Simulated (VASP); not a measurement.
Set up this calculation in VASP 6.6.1, as the native input.

```yaml
Task: single point
Functional: PBE
Potentials_or_basis: VASP PAW PBE potentials, release 64 (Cs_sv, Ca_sv, Pt, C, N)
Cutoff: 520 eV
k_mesh: 4 × 4 × 4
Occupations: gaussian, width 0.1 eV
Spin: collinear spin
Starting_moments: "[0.0, 0.0, 0.0, 1.0, 0.0, 0.0, 0.0, 0.0, 0.0, 0.0, 0.0, 0.0, 0.0, 0.0, 0.0, 0.0] μB"
Dipole_correction: no
Further_INCAR_settings: LREAL = Auto; ALGO = Normal; EDIFF = 1e-06; NBANDS = 64
```

The structure of Cs2CaPtC6N6 lies in POSCAR:

```
Cs2CaPtC6N6
1.0
    0.0000000000      5.2970000000      5.2970000000
    5.2970000000      0.0000000000      5.2970000000
    5.2970000000      5.2970000000      0.0000000000
Cs Ca Pt C N
2 1 1 6 6
Direct
    0.2500000000      0.2500000000      0.2500000000
    0.7500000000      0.7500000000      0.7500000000
    0.5000000000      0.5000000000      0.5000000000
    0.0000000000      0.0000000000      0.0000000000
    0.8190485200      0.1809514800      0.1809514800
    0.1809514800      0.8190485200      0.1809514800
    0.1809514800      0.1809514800      0.8190485200
    0.1809514800      0.8190485200      0.8190485200
    0.8190485200      0.1809514800      0.8190485200
    0.8190485200      0.8190485200      0.1809514800
    0.7086086500      0.2913913500      0.2913913500
    0.2913913500      0.7086086500      0.2913913500
    0.2913913500      0.2913913500      0.7086086500
    0.2913913500      0.7086086500      0.7086086500
    0.7086086500      0.2913913500      0.7086086500
    0.7086086500      0.7086086500      0.2913913500
```

One way to write it, as run:

INCAR

```
SYSTEM = Cs2CaPtC6N6
ALGO = Normal
EDIFF = 1E-6
ENCUT = 520
GGA = PE
ISIF = 2
ISMEAR = 0
ISPIN = 2
LASPH = .True.
LCHARG = .True.
LELF = .True.
LMAXMIX = 4
LORBIT = 11
LREAL = Auto
LVHAR = .True.
LWAVE = .False.
MAGMOM = 0 0 0 1 0 0 0 0 0 0 0 0 0 0 0 0
NBANDS = 64
NELM = 150
PREC = Accurate
SIGMA = 0.1
```

KPOINTS

```
k-points
0
Gamma
  4 4 4
  0 0 0
```

Potentials or basis: VASP PAW PBE potentials, release 64 (Cs_sv, Ca_sv, Pt, C, N).

Command:

```bash
$ cat potpaw_PBE.64/Cs_sv/POTCAR potpaw_PBE.64/Ca_sv/POTCAR potpaw_PBE.64/Pt/POTCAR potpaw_PBE.64/C/POTCAR potpaw_PBE.64/N/POTCAR > POTCAR
$ mpirun -np 1 vasp_std > vasp.out
```

It gave:

| Item | Value |
| --- | --- |
| Pressure | 12.7 GPa |
| Largest force | 0.570 eV/Å |
| Net moment | 1.00 μB per cell |
| Site moments | Cs +0.00; Ca +0.06; Pt +0.01; C +0.05; N +0.01 μB |
| Valence electrons inside the program's atomic spheres | Cs 6.56; Ca 8.43; Pt 10.57; C 2.67; N 3.89 |

Caveat: the cell stands under pressure.

Run time: 14 min on 1 thread of Intel(R) Xeon(R) Platinum 8259CL CPU @ 2.50GHz (Skylake/Cascade Lake), on a shared host, peak memory 0.68 GiB.
